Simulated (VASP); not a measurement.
A run of VASP 6.6.1 is set up as follows.

Contents of INCAR:

```
  ALGO = Normal
  EDIFF = 1E-6
  EDIFFG = -0.01
  ENCUT = 600
  GGA = PE
  IBRION = 2
  ISIF = 3
  ISMEAR = 0
  LASPH = T
  LCHARG = F
  LREAL = F
  LWAVE = F
  NELM = 100
  NSW = 100
  PREC = Accurate
  SIGMA = 0.1
```

KPOINTS

```
k-points
0
Gamma
  8 8 4
```

POSCAR

```
BiSbTe2S
1.0
    4.3668936577      0.0000000000      0.0000000000
    0.0000000000      4.3668936577      0.0000000000
    0.0000000000      0.0000000000     10.9005845208
Sb Bi Te S
1 1 2 1
Direct
    0.0000000000      0.0000000000      0.5000000000
    0.5000000000      0.5000000000      0.5000000000
    0.5000000000      0.5000000000      0.2193465943
    0.5000000000      0.5000000000      0.7806534057
    0.5000000000      0.5000000000      0.0000000000
```

Potentials or basis: VASP PAW PBE potentials, release 64 (Sb, Bi_d, Te, S).

The run is started by

```bash
$ cat potpaw_PBE.64/Sb/POTCAR potpaw_PBE.64/Bi_d/POTCAR potpaw_PBE.64/Te/POTCAR potpaw_PBE.64/S/POTCAR > POTCAR
$ mpirun -np 1 vasp_std > vasp.out
```

Task: Estimate the band gap on the k mesh.

Result: Zero (bands 19 and 20 overlap by 0.81 eV).

Task: Estimate the space group after relaxing (to 0.1 Å).

Result: P4/mmm (No. 123).

Task: What does it give for the relaxed cell?

Result: a = 4.368 Å, b = 4.368 Å, c = 10.934 Å, α = 90.00°, β = 90.00°, γ = 90.00°.

Step by step:
```
step  energy change (eV)  largest force (eV/Å)  pressure (GPa)  volume (Å³)
   1              0.0000                0.0575            0.20       207.87
   2              0.0002                0.0834           -0.19       209.47
   3             -0.0012                0.0117            0.00       208.63
   4             -0.0012                0.0094            0.02       208.61
```

Caveat: spin-orbit coupling is left out, which moves the levels of the heavy elements.

The PBE cell relaxation behind this (5 atoms in its input) needed 5.5 min of wall time on one MPI rank of Intel Xeon 6975P-C (Granite Rapids). The host was shared with other jobs, which can slow a run.
